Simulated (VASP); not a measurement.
# SbHW17S36 (a cell with a defect) in VASP: single point with PBE

Aim: the single point of SbHW17S36 (a cell with a defect) with PBE.

All numbers are computed with VASP 6.6.1; they aren't measurements. Logs are shortened: lines on timing, memory, paths and dates and some standing lists are left out, and cuts for length are marked.

## (1) The cell of the first run

The cell holds a defect, 55 atoms: a = 9.381 Å, b = 9.381 Å, c = 12.165 Å, α = 90.00°, β = 90.00°, γ = 120.00°.

## (2) Single point, PBE

INCAR reads:

```
SYSTEM = SbHW17S36
PREC = Accurate
ENCUT = 400
EDIFF = 1E-6
ISMEAR = -1
SIGMA = 0.01
LREAL = Auto
LASPH = .True.
NELM = 120
ALGO = Normal
ISIF = 2
LWAVE = .False.
LCHARG = .False.
GGA = PE
NBANDS = 263
GGA_COMPAT = .False.
```

KPOINTS reads:

```
regular mesh
0
Gamma
  1 1 1
  0 0 0
```

POSCAR reads:

```
SbHW17S36
1.0
    9.3812494643     -0.0000000850      0.0000000000
   -4.6906246585      8.1244003979      0.0000000000
    0.0000000000      0.0000000000     12.1647637133
W S Sb H
17 36 1 1
Direct
    0.1106384668      0.2218205914      0.2498377385
    0.2152324117      0.1067623284      0.7480935579
    0.1113413370      0.5550378313      0.2501804810
    0.2122924373      0.4432871940      0.7513506770
    0.1110011512      0.8880022819      0.2496512402
    0.2223186455      0.7779988542      0.7502362004
    0.4446996762      0.2216831548      0.2494332595
    0.5558384612      0.1053467654      0.7488361444
    0.4446315055      0.5548606588      0.2497673750
    0.4445193195      0.8878581240      0.2497276880
    0.5557564623      0.7872062467      0.7521049233
    0.7784916708      0.2218073734      0.2498124303
    0.8887722696      0.1113707547      0.7500502017
    0.7779861992      0.5549556646      0.2497755830
    0.8962562585      0.4443497898      0.7510730916
    0.7780238122      0.8886172063      0.2501389930
    0.8926032108      0.7848597326      0.7520808942
    0.1100280333      0.2233118648      0.6183967628
    0.2215107415      0.1113176363      0.1193224265
    0.1104563862      0.2215585705      0.8808915221
    0.2209079523      0.1108386332      0.3793620746
    0.1121308697      0.5573338441      0.6164429449
    0.2215254822      0.4442158337      0.1194166788
    0.1123803838      0.5584463360      0.8843489353
    0.2221985261      0.4443679685      0.3806909138
    0.1076238613      0.8852217941      0.6192004126
    0.2219184167      0.7774577872      0.1191512685
    0.1157127884      0.8923684162      0.8821702914
    0.2219162430      0.7777930838      0.3806114617
    0.4393665907      0.2132626938      0.6141545914
    0.5555559434      0.1108907648      0.1190834929
    0.4375171068      0.2079110880      0.8833649903
    0.5560147627      0.1107575883      0.3796488451
    0.4394719357      0.5625574671      0.6184605614
    0.5553624089      0.4443824944      0.1189753945
    0.4289955370      0.5695294162      0.8932905457
    0.5552155966      0.4443188805      0.3802881060
    0.4433166207      0.8855800573      0.6172276729
    0.5557609702      0.7778556175      0.1194170657
    0.4427846154      0.8911905191      0.8839341260
    0.5551040526      0.7772572290      0.3806409487
    0.7792286178      0.2232930830      0.6196648428
    0.8884386211      0.1109233183      0.1189656472
    0.7774741638      0.2216174424      0.8798710431
    0.8885010219      0.1110343053      0.3809295213
    0.7811559908      0.5572691501      0.6215661322
    0.8888754321      0.4441969776      0.1193573819
    0.8006121245      0.5665974342      0.8899435138
    0.8884488618      0.4444778650      0.3807250586
    0.7780351708      0.8890796431      0.6199886670
    0.8883719034      0.7780329092      0.1194112874
    0.7792316009      0.8919378486      0.8828821591
    0.8882423041      0.7774330188      0.3805802936
    0.5608803523      0.4676750766      0.7699856871
    0.3749041345      0.0893685142      0.5375184135
```

Potentials or basis: VASP PAW PBE potentials, release 64 (W_sv, S, Sb, H).

The run is started by

```sh
> cat potpaw_PBE.64/W_sv/POTCAR potpaw_PBE.64/S/POTCAR potpaw_PBE.64/Sb/POTCAR potpaw_PBE.64/H/POTCAR > POTCAR
> mpirun -np 1 vasp_gam > vasp.out
```

OUTCAR:

```text
SYSTEM = SbHW17S36
   PREC = Accurate
   ENCUT = 400
   EDIFF = 1E-6
   ISMEAR = -1
   LREAL = Auto
   LASPH = .True.
   NELM = 120
   ISIF = 2
   GGA = PE

 ion  position               nearest neighbor table
   1  0.111  0.222  0.250-  21 2.39  19 2.40  23 2.40  43 2.41  45 2.41  25 2.41  12 3.12   3 3.12
                            16 3.12   9 3.13   5 3.13   7 3.13
   2  0.215  0.107  0.748-  26 2.39  28 2.39  18 2.40  20 2.41  30 2.44  32 2.44  17 3.02  13 3.08
                             6 3.12   4 3.17   8 3.20  54 3.33
   3  0.111  0.555  0.250-  23 2.40  25 2.40  29 2.41  47 2.41  49 2.41  27 2.41   1 3.12  10 3.12
                            12 3.12   5 3.13  14 3.13   9 3.13
   4  0.212  0.443  0.751-  24 2.38  22 2.39  20 2.39  18 2.41  34 2.45  36 2.47  15 2.97  13 3.08
                             6 3.09  54 3.17   2 3.17  11 3.22
   5  0.111  0.888  0.250-  27 2.40  29 2.40  21 2.40  51 2.40  19 2.41  53 2.41  14 3.12   3 3.13
                            16 3.13  10 3.13   7 3.13   1 3.13
   6  0.222  0.778  0.750-  26 2.41  28 2.41  38 2.42  24 2.42  40 2.42  22 2.42  11 3.09   4 3.09
                            15 3.10   8 3.10   2 3.12  17 3.13
   7  0.445  0.222  0.249-  31 2.40  33 2.40  35 2.41  19 2.41  21 2.41  37 2.41   9 3.13  14 3.13
                             5 3.13  12 3.13  10 3.13   1 3.13
   8  0.556  0.105  0.749-  40 2.39  38 2.40  42 2.40  44 2.41  32 2.43  30 2.45  11 2.98  13 3.10
                             6 3.10  15 3.19   2 3.20  54 3.39
   9  0.445  0.555  0.250-  37 2.40  35 2.40  39 2.41  41 2.41  23 2.41  25 2.41  10 3.12   7 3.13
[... 14 lines left out ...]
                            10 3.13   5 3.13   9 3.13  14 3.13
  17  0.893  0.785  0.752-  26 2.38  52 2.40  50 2.40  28 2.41  46 2.44  48 2.45   2 3.02  54 3.05
                            13 3.08   6 3.13  11 3.17  15 3.21
  18  0.110  0.223  0.618-   2 2.40  13 2.41   4 2.41
  19  0.222  0.111  0.119-   1 2.40   7 2.41   5 2.41
  20  0.110  0.222  0.881-   4 2.39  13 2.40   2 2.41
  21  0.221  0.111  0.379-   1 2.39   5 2.40   7 2.41
  22  0.112  0.557  0.616-   4 2.39  15 2.40   6 2.42
  23  0.222  0.444  0.119-   3 2.40   1 2.40   9 2.41
  24  0.112  0.558  0.884-   4 2.38  15 2.39   6 2.42
  25  0.222  0.444  0.381-   3 2.40   9 2.41   1 2.41
  26  0.108  0.885  0.619-  17 2.38   2 2.39   6 2.41
  27  0.222  0.777  0.119-   5 2.40  10 2.41   3 2.41
  28  0.116  0.892  0.882-   2 2.39  17 2.41   6 2.41
  29  0.222  0.778  0.381-   5 2.40   3 2.41  10 2.41
  30  0.439  0.213  0.614-  55 1.37   2 2.44   8 2.45  54 2.81
  31  0.556  0.111  0.119-   7 2.40  10 2.41  12 2.41
  32  0.438  0.208  0.883-   8 2.43   2 2.44  54 2.52
  33  0.556  0.111  0.380-  12 2.40   7 2.40  10 2.40
  34  0.439  0.563  0.618-  11 2.44   4 2.45  54 2.55
  35  0.555  0.444  0.119-   9 2.40   7 2.41  14 2.41
  36  0.429  0.570  0.893-  54 2.42  11 2.47   4 2.47
[... 15 lines left out ...]
  52  0.779  0.892  0.883-  17 2.40  13 2.41  11 2.41
  53  0.888  0.777  0.381-  16 2.40  14 2.41   5 2.41
  54  0.561  0.468  0.770-  36 2.42  48 2.44  32 2.52  46 2.55  34 2.55  30 2.81  11 3.03  17 3.05
                             4 3.17  15 3.27   2 3.33   8 3.39
  55  0.375  0.089  0.538-  30 1.37

  LATTYP: Found a hexagonal cell.
 ALAT       =     9.3812494643
 C/A-ratio  =     1.2967103966

  Lattice vectors:

 A1 = (   9.3812494643,  -0.0000000850,   0.0000000000)
 A2 = (  -4.6906246585,   8.1244003979,   0.0000000000)
 A3 = (   0.0000000000,   0.0000000000,  12.1647637133)

Analysis of symmetry for initial positions (statically):
=====================================================================
 Subroutine PRICEL returns:
 Original cell was already a primitive cell.

 Routine SETGRP: Setting up the symmetry group for a
 hexagonal supercell.

 Subroutine GETGRP returns: Found  1 space group operations
 (whereof  1 operations were pure point group operations)
 out of a pool of 24 trial point group operations.

The static configuration has the point symmetry C_1 .

Analysis of symmetry for dynamics (positions and initial velocities):
=====================================================================
 Subroutine PRICEL returns:
 Original cell was already a primitive cell.

 Routine SETGRP: Setting up the symmetry group for a
 hexagonal supercell.

 Subroutine GETGRP returns: Found  1 space group operations
 (whereof  1 operations were pure point group operations)
 out of a pool of 24 trial point group operations.

The dynamic configuration has the point symmetry C_1 .
[... 135 lines left out ...]

 KPOINTS: regular mesh

Automatic generation of k-mesh.
 Grid dimensions read from file:
 generate k-points for:    1    1    1

 Generating k-lattice:

  Cartesian coordinates                     Fractional coordinates (reciprocal lattice)
     0.106595610  0.061543003  0.000000000     1.000000000 -0.000000000  0.000000000
     0.000000001  0.123086007  0.000000000     0.000000000  1.000000000  0.000000000
     0.000000000  0.000000000  0.082204638     0.000000000  0.000000000  1.000000000

  Length of vectors
     0.123086007  0.123086007  0.082204638

  Shift w.r.t. Gamma in fractional coordinates (k-lattice)
     0.000000000  0.000000000  0.000000000

 Subroutine IBZKPT returns following result:
 ===========================================

 Found      1 irreducible k-points:

 Following reciprocal coordinates:
            Coordinates               Weight
  0.000000  0.000000  0.000000      1.000000
   k-points           NKPTS =      1   k-points in BZ     NKDIM =      1   number of bands    NBANDS=    263
   number of dos      NEDOS =    301   number of ions     NIONS =     55
   total plane-waves  NPLWV = 327680
   dimension x,y,z NGX =    64 NGY =   64 NGZ =   80
   dimension x,y,z NGXF=   128 NGYF=  128 NGZF=  160
   ions per type =              17  36   1   1
   NGX,Y,Z   is equivalent  to a cutoff of  11.34, 11.34, 10.93 a.u.
   NGXF,Y,Z  is equivalent  to a cutoff of  22.68, 22.68, 21.87 a.u.
 SYSTEM =  SbHW17S36
   PREC   = accura    normal or accurate (medium, high low for compatibility)
   ISTART =      0    job   : 0-new  1-cont  2-samecut
   ICHARG =      2    charge: 1-file 2-atom 10-const
   ISPIN  =      1    spin polarized calculation?
   LNONCOLLINEAR =      F non collinear calculations
   LSORBIT =      F    spin-orbit coupling
   LASPH  =      T    aspherical Exc in radial PAW
   ENCUT  =  400.0 eV  29.40 Ry    5.42 a.u.  15.30 15.30 19.84*2*pi/ulx,y,z
   NELM   =    120;   NELMIN=  2; NELMDL= -5     # of ELM steps
   EDIFF  = 0.1E-05   stopping-criterion for ELM
   LREAL  =      T    real-space projection
   EDIFFG = 0.1E-04   stopping-criterion for IOM
   NSW    =      0    number of steps for IOM
   IBRION =     -1    ionic relax: 0-MD 1-quasi-New 2-CG
   NFREE  =      0    steps in history (QN), initial steepest desc. (CG)
   ISIF   =      2    stress and relaxation
   ISYM   =      2    0-nonsym 1-usesym 2-fastsym
   POTIM  = 0.5000    time-step for ionic-motion
   TEBEG  =    0.0;   TEEND  =   0.0 temperature during run
   PSTRESS=    0.0 pullay stress
   NELECT =     460.0000    total number of electrons
   NUPDOWN=      -1.0000    fix difference up-down
   EMIN   =  10.00;   EMAX   =-10.00  energy-range for DOS
   EFERMI =   0.00;   METHOD = LEGACY
   ISMEAR =    -1;   SIGMA  =   0.01  broadening in eV -4-tet -1-fermi 0-gaus
   EFERMI_NEDOS =   21; number of points for ismear=-14 and -15
   IALGO  =     38    algorithm
   IMIX   =      4    mixing-type and parameters
     AMIX     =   0.40;   BMIX     =  1.00
     AMIX_MAG =   1.60;   BMIX_MAG =  1.00
  volume/ion in A,a.u.               =      16.86       113.76
  Fermi-wavevector in a.u.,A,eV,Ry     =   1.296012  2.449107 22.852971  1.679646
  Thomas-Fermi vector in A             =   2.427495
   LORBIT       =      0    0 simple, 1 ext, 2 COOP (PROOUT), +10 PAW based schemes
   GGA     = PE    functional components
   LHFCALC =     F    Hartree Fock is set to
   AEXX    =    0.0000 exact exchange contribution
   IVDW    =     0    specifies the selected vdW correction
   LEPSILON=     F    determine dielectric tensor
   LRPA    =     F    only Hartree local field effects (RPA)
 non-spin polarized calculation
  energy-cutoff  :      400.00
  volume of cell :      927.16
 maximum number of plane-waves:      8432
 NGX is ok and might be reduce to    64

 number of electron     460.0000024 magnetization

 Free energy of the ion-electron system (eV)
  ---------------------------------------------------
  ext. energy  EPLUGINS =         0.00000000
  ---------------------------------------------------
  free energy    TOTEN  =      -410.12701134 eV

  energy without entropy =     -410.12480860  energy(sigma->0) =     -410.12590997

 E-fermi :   8.2042     XC(G=0): -11.1846

 val. band max:        8.1580909687   @ k =   0.0000   0.0000   0.0000
 cond. band min:       8.2504068612   @ k =   0.0000   0.0000   0.0000
 fundamental gap:      0.0923158925
 Fermi energy:         8.2042489150

 k-point     1 :       0.0000    0.0000    0.0000
  band No.  band energies     occupation
      1     -66.6513      2.00000
      2     -66.6409      2.00000
      3     -66.6384      2.00000
      4     -66.6367      2.00000
      5     -66.6293      2.00000
      6     -66.6238      2.00000
[... 234 lines left out ...]
    241       9.8262      0.00000
    242       9.8768      0.00000
 [bands above 242 left out]

------------------------ aborting loop because EDIFF is reached ----------------------------------------

  FORCE on cell =-STRESS in cart. coord.  units (eV):
  Direction    XX          YY          ZZ          XY          YZ          ZX
  --------------------------------------------------------------------------------------
  -------------------------------------------------------------------------------------
  Total       61.7901308     58.9252466     13.7561945     -2.5046257     -0.8683840      0.2057650
  in kB      106.7760911    101.8254440     23.7713152     -4.3281045     -1.5006062      0.3555711
  external PRESSURE =      77.4576168 kB  Pullay stress =       0.0000000 kB

 VOLUME and BASIS-vectors are now :
 -----------------------------------------------------------------------------
  energy-cutoff  :      400.00
  volume of cell :      927.16
      direct lattice vectors                 reciprocal lattice vectors
     9.381249464 -0.000000085  0.000000000     0.106595610  0.061543003  0.000000000
    -4.690624658  8.124400398  0.000000000     0.000000001  0.123086007  0.000000000
     0.000000000  0.000000000 12.164763713     0.000000000  0.000000000  0.082204638

 POSITION                                       TOTAL-FORCE (eV/Angst)
 -----------------------------------------------------------------------------------
     -0.00255      1.80216      3.03922        -0.096642      0.128482     -0.004357
      1.51837      0.86738      9.10038         0.045665     -0.130643      0.272467
     -1.55895      4.50935      3.04339        -0.214138      0.137953      0.011845
     -0.08773      3.60144      9.14000         0.353885      0.301535     -0.139418
     -3.12396      7.21449      3.03695        -0.143598      0.035574      0.024661
     -1.56367      6.32077      9.12645         0.022219      0.011788      0.071727
[... 47 lines left out ...]
      3.06807      3.79958      9.36669        -0.374229     -0.221173     -0.397312
      3.09788      0.72607      6.53878         0.028240      0.022245      0.098985
 -----------------------------------------------------------------------------------
    total drift:                               -0.001327     -0.006394     -0.012238

  FREE ENERGIE OF THE ION-ELECTRON SYSTEM (eV)
  ---------------------------------------------------
  free  energy   TOTEN  =      -410.1270113362 eV

  energy  without entropy=     -410.1248086009  energy(sigma->0) =     -410.12590997
```

Wall time 5.2 min (1 thread of Intel Xeon (Emerald Rapids), shared host); peak memory 0.7 GiB.

Results:

* Free energy: -410.1270 eV
* Pressure: 7.7 GPa
* Largest force: 1.156 eV/Å

Forces on the atoms (eV/Å):
```
W   -0.097  0.128 -0.004
W    0.046 -0.131  0.272
W   -0.214  0.138  0.012
W    0.354  0.302 -0.139
W   -0.144  0.036  0.025
W    0.022  0.012  0.072
W   -0.164  0.073  0.026
W    0.216 -0.471  0.360
W   -0.192  0.102 -0.004
W   -0.163  0.122  0.016
W   -0.236  0.060 -0.013
W   -0.189  0.060  0.001
W   -0.442 -0.306  0.053
W   -0.140  0.105 -0.008
W    0.182  0.676 -0.190
W   -0.191  0.069  0.010
W    1.136  0.189  0.100
S    0.142  0.137  0.661
S    0.152 -0.034  0.359
S    0.091  0.085 -0.643
S    0.101 -0.040 -0.399
S   -0.046 -0.010  0.571
S    0.096 -0.035  0.417
S   -0.054 -0.042 -0.462
S    0.118 -0.022 -0.394
S    0.043  0.125  0.025
S    0.068 -0.038  0.488
S   -0.249 -0.123 -0.292
S    0.085 -0.038 -0.507
S   -0.054 -0.138 -0.146
S    0.033 -0.033  0.389
S    0.168 -0.248 -0.433
S    0.063 -0.050 -0.429
S   -0.267  0.201  0.509
S    0.069 -0.074  0.411
S   -0.152  0.053 -0.313
S    0.086 -0.041 -0.411
S   -0.178  0.226  0.296
S    0.058 -0.050  0.407
S    0.029 -0.017 -0.460
S    0.067 -0.068 -0.387
S   -0.099  0.009  0.590
S    0.049 -0.049  0.425
S   -0.080 -0.021 -0.557
S    0.049 -0.053 -0.431
S    0.132 -0.061  0.897
S    0.066  0.003  0.406
S    0.025 -0.151 -0.503
S    0.043 -0.012 -0.389
S   -0.194 -0.088  0.642
S    0.113 -0.087  0.393
S   -0.134 -0.089 -0.634
S    0.120 -0.094 -0.382
Sb  -0.374 -0.221 -0.397
H    0.028  0.022  0.099
```

Levels at points of the mesh, in eV from the Fermi level:
```
           k point  band 227  band 228  band 229  band 230  band 231  band 232  band 233  band 234
(0.00, 0.00, 0.00)     -0.93     -0.43     -0.37     -0.05      0.05      1.14      1.14      1.15
```

Caveat: the k points lie up to 0.77 Å⁻¹ apart; spin-orbit coupling is left out, which moves the levels of the heavy elements.
